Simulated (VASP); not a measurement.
Set up this calculation in VASP 6.6.1, as the native input.

* Task: single point
* Functional: PBE
* Potentials or basis: VASP PAW PBE potentials, release 64 (Pt)
* Cutoff: 500 eV
* k mesh: 18 × 18 × 18
* Occupations: gaussian, width 0.1 eV
* Spin: no spin polarisation
* Dipole correction: no
* Second try: timeout
* Further INCAR settings: ALGO = Normal; EDIFF = 1e-06; NBANDS = 22

The structure of Pt lies in POSCAR:

```
Pt
1.0
    1.3875612703      0.8011088729      7.0662213010
   -1.3875612703      0.8011088729      7.0662213010
    0.0000000000     -1.6022177458      7.0662213010
Pt
3
Direct
    0.0000000000      0.0000000000      0.0000000000
    0.2226812081      0.2226812081      0.2226812081
    0.7773187919      0.7773187919      0.7773187919
```

One way to write it, as run:

INCAR

```
  PREC = Accurate
  ENCUT = 500
  EDIFF = 1E-6
  ISMEAR = 0
  SIGMA = 0.1
  LREAL = False
  LASPH = True
  NELM = 120
  ALGO = Normal
  ISIF = 2
  LWAVE = False
  LCHARG = True
  GGA = PE
  LVHAR = True
  NBANDS = 22
  GGA_COMPAT = False
  KPAR = 8
```

KPOINTS

```
regular mesh
0
Gamma
  18 18 18
```

Potentials or basis: VASP PAW PBE potentials, release 64 (Pt).

The run is started by

```bash
$ cat potpaw_PBE.64/Pt/POTCAR > POTCAR
$ mpirun -np 8 vasp_std > vasp.out
```

It gave:

```json
{"Pressure": "-0.5 GPa", "Band gap on the k mesh": "zero (bands 15 and 16 overlap by 1.64 eV)"}
```

Caveat: spin-orbit coupling is left out, which moves the levels of the heavy elements.

It took 6.3 min on 8 MPI ranks on Intel(R) Xeon(R) Platinum 8375C CPU @ 2.90GHz (Ice Lake), on a shared host, peak memory 0.74 GiB a rank.
